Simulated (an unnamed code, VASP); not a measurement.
**Ce in VASP and in the unnamed code**

```xyz
2
Lattice="3.6495 0.0000 0.0000 -1.8248 3.1606 0.0000 0.0000 0.0000 5.9597" Properties=species:S:1:pos:R:3 pbc="T T T"
Ce    0.0000    2.1070    1.4899
Ce    1.8248    1.0535    4.4697
```

Alike in both runs: task relaxation of cell and atoms; functional PBEsol; k mesh 10 × 10 × 6; occupations fermi-dirac, width 0.1 eV; no spin polarisation.

```csv
,VASP,unnamed code
version,VASP 6.6.1,unnamed code
potentials or method,"VASP PAW PBE potentials, release 64 (Ce), cutoff 600 eV","plane waves (420 eV) with PAW, scalar-relativistic"
valence electrons in the cell,24,24
```

The unnamed code gave:

```
relaxed volume (Å³/atom)                                        : 23.95
relaxed length of the cell vector where the two differ most in proportion (Å) : 3.127
```

**Question.** Estimate VASP's values.

**Answer.** Relaxed volume (Å³/atom): 23.94; relaxed length of the cell vector where the two differ most in proportion (Å): 3.125.

VASP's potentials were made for PBE, not for PBEsol, and the unnamed code warns of the same on its side.

Spin-orbit coupling is off throughout. Noted on VASP's run: the volume moved by over 15 %.

How long it took:

|  | VASP | unnamed code |
| --- | --- | --- |
| wall time | not given | 22 s |
| run on | 1 core | 4 threads |
| processor | Intel Xeon 6975P-C (Granite Rapids) | Intel Xeon at 2.5 GHz (Skylake/Cascade Lake) |
| launch command | `mpirun -np 1 vasp_std > vasp.out` | `dft run input.yaml --threads 4 --pin off --max-ram 8192MiB --backend cpu --events-out ev --progress --plain --runs-dir out` |

Each time is that of a single run on a host shared with other jobs, which can slow it. The unnamed code's time covers its whole relaxation, of 7 steps. The unnamed code was a development build. These times show the scale of the cost.
